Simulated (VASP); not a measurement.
# In2GaN3 (I-4m2) in VASP: a series of runs

In2GaN3 is run at these levels: r2SCAN; tasks: single point.

All numbers are computed with VASP 6.6.1; they aren't measurements. Logs are shortened: lines on timing, memory, paths and dates and some standing lists are left out, and cuts for length are marked.

## Step 1: The cell of the first run

Symmetry: I-4m2, No. 119, tetragonal system. The conventional cell has a = 3.332 Å, b = 3.332 Å, c = 14.307 Å, α = 90.00°, β = 90.00°, γ = 90.00°. Ga (site symmetry -4m2) has 4 N at 1.95 Å within 2.6 Å. Within 2.6 Å of N (site symmetry 2mm) lie 2 Ga at 1.95 Å and 2 In at 2.11 Å. N (site symmetry -4m2) has 4 In at 2.10 Å within 2.8 Å. Within 2.8 Å of In (site symmetry 2mm) lie 4 N at 2.10 to 2.11 Å.

## Step 2: Single point, r2SCAN (13.24 Å³/atom)

Contents of POSCAR:

```
In2GaN3
1.0
   -1.6662198491      1.6662198491      7.1535548506
    1.6662198491     -1.6662198491      7.1535548506
    1.6662198491      1.6662198491     -7.1535548506
Ga N In
1 3 2
Direct
    0.0000000000      0.0000000000      0.0000000000
    0.4296274191      0.9296274191      0.5000000000
    0.7500000000      0.2500000000      0.5000000000
    0.0703725809      0.5703725809      0.5000000000
    0.3395418763      0.3395418763      0.0000000000
    0.6604581237      0.6604581237      0.0000000000
```

Contents of INCAR.step1:

```
SYSTEM = In2GaN3
  ALGO = Normal
  EDIFF = 1E-4
  ENCUT = 520
  GGA = PE
  ISMEAR = -1
  LASPH = .True.
  LCHARG = .False.
  LREAL = .False.
  LWAVE = .True.
  NBANDS = 36
  NELM = 60
  PREC = Accurate
  SIGMA = 0.02
```

Contents of INCAR.step2:

```
SYSTEM = In2GaN3
  ALGO = Normal
  EDIFF = 1E-6
  ENCUT = 520
  ISIF = 2
  ISMEAR = -1
  ISTART = 1
  LASPH = .True.
  LCHARG = .False.
  LMIXTAU = .True.
  LREAL = .False.
  LWAVE = .False.
  METAGGA = R2SCAN
  NBANDS = 36
  NELM = 60
  PREC = Accurate
  SIGMA = 0.02
```

Contents of KPOINTS:

```
k-points
0
Gamma
  8 8 8
  0 0 0
```

Potentials or basis: VASP PAW PBE potentials, release 64 (Ga_d, N, In_d).

Started as:

```console
> cat potpaw_PBE.64/Ga_d/POTCAR potpaw_PBE.64/N/POTCAR potpaw_PBE.64/In_d/POTCAR > POTCAR
> cp INCAR.step1 INCAR
> mpirun -np 1 vasp_std > vasp.out
> cp INCAR.step2 INCAR
> mpirun -np 1 vasp_std > vasp.out
```

OUTCAR:

```text
SYSTEM = In2GaN3
   EDIFF = 1E-6
   ENCUT = 520
   ISIF = 2
   ISMEAR = -1
   ISTART = 1
   LASPH = .True.
   LREAL = .False.
   METAGGA = R2SCAN
   NELM = 60
   PREC = Accurate

 ion  position               nearest neighbor table
   1  0.000  0.000  0.000-   2 1.95   4 1.95   4 1.95   2 1.95   6 3.29   5 3.29   6 3.29   6 3.29
                             5 3.29   5 3.29   6 3.29   5 3.29
   2  0.430  0.930  0.500-   1 1.95   1 1.95   5 2.11   5 2.11
   3  0.750  0.250  0.500-   6 2.10   5 2.10   5 2.10   6 2.10
   4  0.070  0.570  0.500-   1 1.95   1 1.95   6 2.11   6 2.11
   5  0.340  0.340  0.000-   3 2.10   3 2.10   2 2.11   2 2.11   1 3.29   1 3.29   1 3.29   1 3.29
                             6 3.48   6 3.48   6 3.48   6 3.48
   6  0.660  0.660  0.000-   3 2.10   3 2.10   4 2.11   4 2.11   1 3.29   1 3.29   1 3.29   1 3.29
                             5 3.48   5 3.48   5 3.48   5 3.48

  LATTYP: Found a body centered tetragonal cell.
 ALAT       =     3.3324396982
 C/A-ratio  =     4.2932838992

  Lattice vectors:

 A1 = (  -1.6662198491,   1.6662198491,   7.1535548506)
 A2 = (   1.6662198491,  -1.6662198491,   7.1535548506)
 A3 = (   1.6662198491,   1.6662198491,  -7.1535548506)

Analysis of symmetry for initial positions (statically):
=====================================================================
 Subroutine PRICEL returns:
 Original cell was already a primitive cell.

 Routine SETGRP: Setting up the symmetry group for a
 body centered tetragonal supercell.

 Subroutine GETGRP returns: Found  8 space group operations
 (whereof  8 operations were pure point group operations)
 out of a pool of 16 trial point group operations.

The static configuration has the point symmetry D_2d.

Analysis of symmetry for dynamics (positions and initial velocities):
=====================================================================
 Subroutine PRICEL returns:
 Original cell was already a primitive cell.

 Routine SETGRP: Setting up the symmetry group for a
 body centered tetragonal supercell.

 Subroutine GETGRP returns: Found  8 space group operations
 (whereof  8 operations were pure point group operations)
 out of a pool of 16 trial point group operations.

The dynamic configuration has the point symmetry D_2d.

 Subroutine INISYM returns: Found  8 space group operations
 (whereof  8 operations are pure point group operations),
 and found     1 'primitive' translations

----------------------------------------------------------------------------------------

                                     Primitive cell

  volume of cell :      79.4413

  direct lattice vectors                    reciprocal lattice vectors
    -1.666219849  1.666219849  7.153554851     0.000000000  0.300080449  0.069895319
     1.666219849 -1.666219849  7.153554851     0.300080449  0.000000000  0.069895319
     1.666219849  1.666219849 -7.153554851     0.300080449  0.300080449  0.000000000

  length of vectors
     7.531661448  7.531661448  7.531661448     0.308113017  0.308113017  0.424377840

  position of ions in fractional coordinates (direct lattice)
     0.000000000  0.000000000  0.000000000
     0.429627419  0.929627419  0.500000000
     0.750000000  0.250000000  0.500000000
     0.070372581  0.570372581  0.500000000
     0.339541876  0.339541876  0.000000000
     0.660458124  0.660458124  0.000000000

  ion indices of the primitive-cell ions
   primitive index   ion index
                 1           1
                 2           2
                 3           3
                 4           4
                 5           5
                 6           6

----------------------------------------------------------------------------------------

 KPOINTS: k-points

Automatic generation of k-mesh.
 Grid dimensions read from file:
 generate k-points for:    8    8    8

 Generating k-lattice:

  Cartesian coordinates                     Fractional coordinates (reciprocal lattice)
     0.000000000  0.037510056  0.008736915     0.125000000  0.000000000 -0.000000000
     0.037510056  0.000000000  0.008736915     0.000000000  0.125000000 -0.000000000
     0.037510056  0.037510056  0.000000000     0.000000000  0.000000000  0.125000000

  Length of vectors
     0.038514127  0.038514127  0.053047230

  Shift w.r.t. Gamma in fractional coordinates (k-lattice)
     0.000000000  0.000000000  0.000000000

 Subroutine IBZKPT returns following result:
 ===========================================

 Found     59 irreducible k-points:

 Following reciprocal coordinates:
            Coordinates               Weight
  0.000000  0.000000  0.000000      1.000000
  0.125000  0.000000  0.000000      8.000000
  0.250000  0.000000  0.000000      8.000000
  0.375000  0.000000  0.000000      8.000000
  0.500000  0.000000  0.000000      4.000000
  0.125000  0.125000  0.000000      8.000000
[... 16 lines left out ...]
  0.250000  0.125000  0.125000     16.000000
  0.375000  0.125000  0.125000      8.000000
 [... further k-points ...]
   k-points           NKPTS =     59   k-points in BZ     NKDIM =     59   number of bands    NBANDS=     36
   number of dos      NEDOS =    301   number of ions     NIONS =      6
   total plane-waves  NPLWV = 175616
   dimension x,y,z NGX =    56 NGY =   56 NGZ =   56
   dimension x,y,z NGXF=   112 NGYF=  112 NGZF=  112
   ions per type =               1   3   2
   NGX,Y,Z   is equivalent  to a cutoff of  12.36, 12.36, 12.36 a.u.
   NGXF,Y,Z  is equivalent  to a cutoff of  24.72, 24.72, 24.72 a.u.
 SYSTEM =  In2GaN3
   PREC   = accura    normal or accurate (medium, high low for compatibility)
   ISTART =      1    job   : 0-new  1-cont  2-samecut
   ICHARG =      0    charge: 1-file 2-atom 10-const
   ISPIN  =      1    spin polarized calculation?
   LNONCOLLINEAR =      F non collinear calculations
   LSORBIT =      F    spin-orbit coupling
   LASPH  =      T    aspherical Exc in radial PAW
   ENCUT  =  520.0 eV  38.22 Ry    6.18 a.u.  14.00 14.00 14.00*2*pi/ulx,y,z
   NELM   =     60;   NELMIN=  2; NELMDL=  0     # of ELM steps
   EDIFF  = 0.1E-05   stopping-criterion for ELM
   LREAL  =      F    real-space projection
   EDIFFG = 0.1E-04   stopping-criterion for IOM
   NSW    =      0    number of steps for IOM
   IBRION =     -1    ionic relax: 0-MD 1-quasi-New 2-CG
   NFREE  =      0    steps in history (QN), initial steepest desc. (CG)
   ISIF   =      2    stress and relaxation
   ISYM   =      2    0-nonsym 1-usesym 2-fastsym
   POTIM  = 0.5000    time-step for ionic-motion
   TEBEG  =    0.0;   TEEND  =   0.0 temperature during run
   PSTRESS=    0.0 pullay stress
   NELECT =      54.0000    total number of electrons
   NUPDOWN=      -1.0000    fix difference up-down
   EMIN   =  10.00;   EMAX   =-10.00  energy-range for DOS
   EFERMI =   0.00;   METHOD = LEGACY
   ISMEAR =    -1;   SIGMA  =   0.02  broadening in eV -4-tet -1-fermi 0-gaus
   EFERMI_NEDOS =   21; number of points for ismear=-14 and -15
   IALGO  =     38    algorithm
   IMIX   =      4    mixing-type and parameters
     AMIX     =   0.40;   BMIX     =  1.00
     AMIX_MAG =   1.60;   BMIX_MAG =  1.00
  volume/ion in A,a.u.               =      13.24        89.35
  Fermi-wavevector in a.u.,A,eV,Ry     =   1.439430  2.720128 28.190714  2.071959
  Thomas-Fermi vector in A             =   2.558287
   LORBIT       =      0    0 simple, 1 ext, 2 COOP (PROOUT), +10 PAW based schemes
   METAGGA = R2SCAN    functional components
   LHFCALC =     F    Hartree Fock is set to
   AEXX    =    0.0000 exact exchange contribution
   IVDW    =     0    specifies the selected vdW correction
   LEPSILON=     F    determine dielectric tensor
   LRPA    =     F    only Hartree local field effects (RPA)
 non-spin polarized calculation
  energy-cutoff  :      520.00
  volume of cell :       79.44
 maximum number of plane-waves:      2159
   NGX = 27   NGY = 27   NGZ = 27

 number of electron      54.0000002 magnetization

 Free energy of the ion-electron system (eV)
  ---------------------------------------------------
  ext. energy  EPLUGINS =         0.00000000
  ---------------------------------------------------
  free energy    TOTEN  =       -85.26549203 eV

  energy without entropy =      -85.26549203  energy(sigma->0) =      -85.26549203

 E-fermi :   7.1652     XC(G=0): -12.1452

 val. band max:        6.8685984394   @ k =   0.0000   0.0000   0.0000
 cond. band min:       7.4424208468   @ k =   0.0000   0.0000   0.0000
 fundamental gap:      0.5738224073
 Fermi energy:         7.1652146550

 k-point     1 :       0.0000    0.0000    0.0000
  band No.  band energies     occupation
      1      -9.6014      2.00000
      2      -9.1396      2.00000
      3      -8.9864      2.00000
      4      -7.2105      2.00000
      5      -7.1960      2.00000
      6      -7.1960      2.00000
[... 28 lines left out ...]
     35      17.5375      0.00000
     36      17.6199      0.00000

 k-point     2 :       0.1250    0.0000    0.0000
  band No.  band energies     occupation
      1      -9.5332      2.00000
      2      -9.1360      2.00000
      3      -8.9904      2.00000
      4      -7.1825      2.00000
      5      -7.1804      2.00000
      6      -7.1400      2.00000
[... 28 lines left out ...]
     35      17.6437      0.00000
     36      17.7212      0.00000

 k-point     3 :       0.2500    0.0000    0.0000
  band No.  band energies     occupation
      1      -9.3874      2.00000
      2      -9.1353      2.00000
      3      -9.0033      2.00000
      4      -7.1524      2.00000
      5      -7.1220      2.00000
      6      -7.0689      2.00000
[... 28 lines left out ...]
     35      17.3346      0.00000
     36      17.9788      0.00000

 k-point     4 :       0.3750    0.0000    0.0000
  band No.  band energies     occupation
      1      -9.2825      2.00000
      2      -9.1434      2.00000
      3      -9.0103      2.00000
      4      -7.1316      2.00000
      5      -7.0934      2.00000
      6      -7.0660      2.00000
[... 28 lines left out ...]
     35      16.8669      0.00000
     36      17.5878      0.00000

 k-point     5 :       0.5000    0.0000    0.0000
  band No.  band energies     occupation
      1      -9.2565      2.00000
      2      -9.1488      2.00000
      3      -9.0063      2.00000
      4      -7.1286      2.00000
      5      -7.0941      2.00000
      6      -7.0559      2.00000
[... 655 lines left out ...]
 k-point    22 :       0.1250    0.1250    0.1250
  band No.  band energies     occupation
      1      -9.2392      2.00000
      2      -9.1257      2.00000
      3      -9.0089      2.00000
      4      -7.1015      2.00000
      5      -7.0338      2.00000
      6      -7.0021      2.00000
[... 28 lines left out ...]
     35      16.4965      0.00000
     36      17.4979      0.00000

 k-point    23 :       0.2500    0.1250    0.1250
  band No.  band energies     occupation
      1      -9.1670      2.00000
      2      -9.1312      2.00000
      3      -9.0156      2.00000
      4      -7.0892      2.00000
      5      -7.0337      2.00000
      6      -6.9824      2.00000
[... 28 lines left out ...]
     35      16.4684      0.00000
     36      17.3275      0.00000

 k-point    24 :       0.3750    0.1250    0.1250
  band No.  band energies     occupation
      1      -9.1544      2.00000
      2      -9.1326      2.00000
      3      -9.0125      2.00000
      4      -7.0862      2.00000
      5      -7.0297      2.00000
      6      -6.9966      2.00000
[... 28 lines left out ...]
     35      16.4022      0.00000
     36      17.5572      0.00000

 [... further k-points ...]

------------------------ aborting loop because EDIFF is reached ----------------------------------------

  FORCE on cell =-STRESS in cart. coord.  units (eV):
  Direction    XX          YY          ZZ          XY          YZ          ZX
  --------------------------------------------------------------------------------------
  -------------------------------------------------------------------------------------
  Total        5.7908103      5.7908103      5.9078930      0.0000000      0.0000000      0.0000000
  in kB      116.7893950    116.7893950    119.1507253      0.0000000      0.0000000      0.0000000
  external PRESSURE =     117.5765051 kB  Pullay stress =       0.0000000 kB

 VOLUME and BASIS-vectors are now :
 -----------------------------------------------------------------------------
  energy-cutoff  :      520.00
  volume of cell :       79.44
      direct lattice vectors                 reciprocal lattice vectors
    -1.666219849  1.666219849  7.153554851     0.000000000  0.300080449  0.069895319
     1.666219849 -1.666219849  7.153554851     0.300080449  0.000000000  0.069895319
     1.666219849  1.666219849 -7.153554851     0.300080449  0.300080449  0.000000000

 POSITION                                       TOTAL-FORCE (eV/Angst)
 -----------------------------------------------------------------------------------
      0.00000      0.00000      0.00000        -0.000000      0.000000      0.000000
      1.66622      0.00000      6.14673         0.000000     -0.000000      0.076355
      0.00000      1.66622      3.57678        -0.000000      0.000000      0.000000
      1.66622      0.00000      1.00683         0.000000     -0.000000     -0.076355
      0.00000      0.00000      4.85786        -0.000000      0.000000      0.027345
      0.00000      0.00000      9.44925        -0.000000      0.000000     -0.027345
 -----------------------------------------------------------------------------------
    total drift:                               -0.000004      0.000004      0.000000

  FREE ENERGIE OF THE ION-ELECTRON SYSTEM (eV)
  ---------------------------------------------------
  free  energy   TOTEN  =       -85.2654920347 eV

  energy  without entropy=      -85.2654920323  energy(sigma->0) =      -85.26549203
```

Wall time 24 min (1 thread of Intel Xeon 6975P-C (Granite Rapids), shared host); peak memory 0.55 GiB.

What came out:

```
Free energy            : -85.2655 eV
Pressure               : 11.8 GPa
Largest force          : 0.076 eV/Å
Band gap on the k mesh : 0.57 eV
```

Forces in eV/Å, atoms in the order of the input:
```
Ga   0.000  0.000  0.000
N    0.000  0.000  0.076
N    0.000  0.000  0.000
N    0.000  0.000 -0.076
In   0.000  0.000  0.027
In   0.000  0.000 -0.027
```

Caveat: the cell stands under pressure; semilocal functionals underestimate gaps, and a narrow one can read as zero; the PAW data sets were made with another functional, which shifts forces and pressure a little; spin-orbit coupling is left out, which moves the levels of the heavy elements.

## Step 3: Single point, r2SCAN (13.24 Å³/atom)

POSCAR is that of step 2.

INCAR.step1 is that of step 2.

INCAR.step2 is that of step 2.

KPOINTS is that of step 2.

Potentials or basis: VASP PAW PBE potentials, release 64 (Ga_d, N, In_d).

Started as:

```console
> cat potpaw_PBE.64/Ga_d/POTCAR potpaw_PBE.64/N/POTCAR potpaw_PBE.64/In_d/POTCAR > POTCAR
> cp INCAR.step1 INCAR
> mpirun -np 1 vasp_std > vasp.out
> cp INCAR.step2 INCAR
> mpirun -np 1 vasp_std > vasp.out
```

Run time: 27 min. Hardware: 1 thread of Intel Xeon 6975P-C (Granite Rapids), shared host; peak memory 0.53 GiB.

The run converged. Its results:

```yaml
Free_energy: -85.2655 eV
Pressure: 11.8 GPa
Largest_force: 0.076 eV/Å
Band_gap_on_the_k_mesh: 0.57 eV
```

Forces in eV/Å, atoms in the order of the input:
```
Ga   0.000  0.000  0.000
N    0.000  0.000  0.076
N    0.000  0.000  0.000
N    0.000  0.000 -0.076
In   0.000  0.000  0.027
In   0.000  0.000 -0.027
```

Stress tensor (GPa, compression positive):
```
11.68  0.00  0.00
 0.00 11.68  0.00
 0.00  0.00 11.92
```

Levels at points of the mesh, in eV from the valence-band top:
```
           k point  band 23  band 24  band 25  band 26  band 27  band 28  band 29  band 30  band 31  band 32
(0.00, 0.00, 0.00)    -1.78    -1.78    -0.31     0.00     0.00     0.57     4.02     4.08     6.85     7.33
(0.50, 0.00, 0.00)    -2.38    -1.75    -1.06    -0.82    -0.75     4.00     5.01     5.43     6.87     7.78
(0.50, 0.50, 0.00)    -3.39    -3.36    -3.34    -2.73    -2.62     3.36     4.97     5.40     6.94     7.57
(0.50, 0.50, 0.50)    -2.11    -0.95    -0.95    -0.56    -0.56     2.50     3.00     3.77     6.85     8.81
```

Caveat: the cell stands under pressure; semilocal functionals underestimate gaps, and a narrow one can read as zero; the PAW data sets were made with another functional, which shifts forces and pressure a little; spin-orbit coupling is left out, which moves the levels of the heavy elements. A k mesh can miss the band edges.

## Step 4: Single point, r2SCAN (13.66 Å³/atom)

This run uses another cell than the first one, of 13.66 Å³/atom.

POSCAR: that of step 3 with these lines changed.

```diff
@@ -2,5 +2,5 @@
 1.0
-   -1.6662198491      1.6662198491      7.1535548506
-    1.6662198491     -1.6662198491      7.1535548506
-    1.6662198491      1.6662198491     -7.1535548506
+   -1.6837602944      1.6837602944      7.2288609620
+    1.6837602944     -1.6837602944      7.2288609620
+    1.6837602944      1.6837602944     -7.2288609620
 Ga N In
```

Contents of INCAR.step1:

```
  PREC = Accurate
  ENCUT = 520
  ISMEAR = -1
  SIGMA = 0.02
  LREAL = F
  LASPH = T
  NELM = 100
  NBANDS = 36
  GGA = PE
  ALGO = Normal
  EDIFF = 1E-4
  LWAVE = T
  LCHARG = F
```

Contents of INCAR.step2:

```
  PREC = Accurate
  ENCUT = 520
  EDIFF = 1E-6
  ISMEAR = -1
  SIGMA = 0.02
  LREAL = F
  LASPH = T
  NELM = 100
  ALGO = Normal
  ISIF = 2
  LWAVE = F
  LCHARG = F
  METAGGA = R2SCAN
  LMIXTAU = T
  NBANDS = 36
  ISTART = 1
```

Contents of KPOINTS:

```
regular mesh
0
Gamma
  8 8 8
```

Started as:

```console
> cat potpaw_PBE.64/Ga_d/POTCAR potpaw_PBE.64/N/POTCAR potpaw_PBE.64/In_d/POTCAR > POTCAR
> cp INCAR.step1 INCAR
> mpirun -np 1 vasp_std > vasp.out
> cp INCAR.step2 INCAR
> mpirun -np 1 vasp_std > vasp.out
```

It took 31 min on 1 thread of Intel Xeon 6975P-C (Granite Rapids), shared host; peak memory 0.6 GiB.

It converged, with:

```yaml
Free_energy: -85.4056 eV
Pressure: 5.8 GPa
Largest_force: 0.024 eV/Å
Band_gap_on_the_k_mesh: 0.46 eV
```

Forces on the atoms (eV/Å):
```
Ga   0.000  0.000  0.000
N    0.000  0.000  0.024
N    0.000  0.000  0.000
N    0.000  0.000 -0.024
In   0.000  0.000  0.016
In   0.000  0.000 -0.016
```

Stress tensor (GPa, compression positive):
```
5.72 0.00 0.00
0.00 5.72 0.00
0.00 0.00 5.81
```

Levels at points of the mesh, in eV from the valence-band top:
| k point | band 24 | band 25 | band 26 | band 27 | band 28 | band 29 | band 30 | band 31 |
| --- | --- | --- | --- | --- | --- | --- | --- | --- |
| (0.00, 0.00, 0.00) | -1.70 | -0.29 | 0.00 | 0.00 | 0.46 | 3.98 | 4.00 | 6.66 |
| (0.50, 0.00, 0.00) | -1.69 | -1.01 | -0.78 | -0.71 | 3.85 | 4.86 | 5.24 | 6.78 |
| (0.50, 0.50, 0.00) | -3.23 | -3.21 | -2.62 | -2.51 | 3.34 | 4.91 | 5.34 | 6.73 |
| (0.50, 0.50, 0.50) | -0.91 | -0.91 | -0.53 | -0.53 | 2.43 | 2.88 | 3.73 | 6.65 |

Caveat: the cell stands under pressure; semilocal functionals underestimate gaps, and a narrow one can read as zero; the PAW data sets were made with another functional, which shifts forces and pressure a little; spin-orbit coupling is left out, which moves the levels of the heavy elements. A k mesh can miss the band edges.
